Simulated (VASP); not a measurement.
BaCo3, 4 atoms in the cell. The structure is cubic, space group Pm-3m (No. 221). The conventional cell has a = 4.049 Å, b = 4.049 Å, c = 4.049 Å, α = 90.00°, β = 90.00°, γ = 90.00°. Ba (site symmetry m-3m) has 12 Co at 2.86 Å within 3.8 Å. Co (site symmetry 4/mmm) has 4 Ba at 2.86 Å and 8 Co at 2.86 Å within 3.8 Å. 

| Item | Value |
| --- | --- |
| Program | VASP 6.6.1 |
| Task | single point |
| Functional | PBE |
| Potentials or basis | VASP PAW PBE potentials, release 64 (Ba_sv, Co) |
| Cutoff | 520 eV |
| k mesh | 12 × 12 × 12 |
| Occupations | gaussian, width 0.1 eV |
| Spin | collinear spin, ferromagnetic start |
| Starting moments | [0.0, 1.46, 1.46, 1.46] μB |
| Dipole correction | no |
| Further INCAR settings | ALGO = Fast; EDIFF = 1e-06; NBANDS = 30 |

Potentials or basis: VASP PAW PBE potentials, release 64 (Ba_sv, Co).

Command:

```sh
$ cat potpaw_PBE.64/Ba_sv/POTCAR potpaw_PBE.64/Co/POTCAR > POTCAR
$ mpirun -np 1 vasp_std > vasp.out
```

Hardware: 1 thread of Intel Xeon 8481C, on a shared host.

Task: How long does it take, and how much memory?

Result: Wall time 5.8 min on 1 thread of Intel Xeon 8481C, with other jobs on the host, peak memory 0.37 GiB. Counts: scf iterations 17, k points 84.
